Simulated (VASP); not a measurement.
Wanted: the native input for a VASP 6.6.1 run.

- Task: single point
- Functional: PBEsol
- Potentials or basis: VASP PAW PBE potentials, release 64 (Na_pv, H, F)
- Cutoff: 520 eV
- k mesh: 9 × 9 × 9
- Occupations: gaussian, width 0.02 eV
- Spin: no spin polarisation
- Dipole correction: no
- Further INCAR settings: ALGO = Normal; EDIFF = 1e-06; NBANDS = 19

The structure of NaHF2 lies in POSCAR:

```
NaHF2
1.0
    1.7370000000      1.0028574176      4.5833333333
   -1.7370000000      1.0028574176      4.5833333333
    0.0000000000     -2.0057148352      4.5833333333
Na H F
1 1 2
Direct
    0.0000000000      0.0000000000      0.0000000000
    0.5044664103      0.5382718219      0.4531839496
    0.4176000000      0.4176000000      0.4176000000
    0.5824000000      0.5824000000      0.5824000000
```

This cell differs from its parent crystal: one atom moved.

The input as run:

INCAR

```
SYSTEM = NaHF2
PREC = Accurate ; ENCUT = 520
EDIFF = 1E-6 ; ISMEAR = 0
SIGMA = 0.02 ; LREAL = .FALSE.
LASPH = .TRUE. ; NELM = 100
ALGO = Normal ; ISIF = 2
LWAVE = .FALSE. ; LCHARG = .FALSE.
GGA = PS ; NBANDS = 19
```

KPOINTS

```
regular mesh
0
G
  9 9 9
  0 0 0
```

Potentials or basis: VASP PAW PBE potentials, release 64 (Na_pv, H, F).

Launch:

```bash
$ cat potpaw_PBE.64/Na_pv/POTCAR potpaw_PBE.64/H/POTCAR potpaw_PBE.64/F/POTCAR > POTCAR
$ mpirun -np 1 vasp_std > vasp.out
```

It gave:

```json
{"Pressure": "0.1 GPa", "Largest force": "0.739 eV/Å", "Band gap on the k mesh": "6.82 eV (least direct gap 6.83 eV)"}
```

Caveat: the cell differs from its parent crystal (one atom moved); the PAW data sets were made with another functional, which shifts forces and pressure a little.

Run time: 14 min on 1 thread of Oxide Virtual Turin-like Processor, with other jobs on the host, peak memory 0.41 GiB.
